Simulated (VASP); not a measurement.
Crystal: BeS.

```
CELL_PARAMETERS angstrom
-0.04391 2.43908 2.43908
2.43908 -0.04391 2.43908
2.43908 2.43908 -0.04391
ATOMIC_POSITIONS crystal
Be 0.99921 0.99921 0.99921
S 0.25079 0.25079 0.25079
```

This cell differs from its parent crystal: epitaxial 111 strain +2.0%.

Base run:

- Program: VASP 6.6.1
- Functional: PBE
- Potentials or basis: VASP PAW PBE potentials, release 64 (Be, S)
- Cutoff: 520 eV
- k mesh: 10 × 10 × 10
- Occupations: fermi-dirac, width 0.02 eV
- Spin: no spin polarisation

Its results: band gap on the k mesh 3.09 eV, indirect (least direct gap 5.27 eV); pressure -2.4 GPa.

**Question.** The run is repeated on the same cell with these changes: functional from PBE to r2SCAN; occupations from fermi-dirac, width 0.02 eV to gaussian, width 0.01 eV. What comes out?

**Answer.** Band gap on the k mesh 3.54 eV, indirect (least direct gap 5.98 eV); pressure -2.7 GPa.

Caveats: the PAW data sets were made with another functional, which shifts forces and pressure a little (some runs).

A k mesh can miss the band edges.

Wall-clock times with 2 atoms in the input: PBE single point, 34 s; r2SCAN single point, 1.9 min. They ran on one MPI rank of Intel Xeon 6975P-C. Launch command: `mpirun -np 1 vasp_std > vasp.out`. The times give a sense of scale, and aren't a controlled comparison. The hosts were shared, so the times are rough.
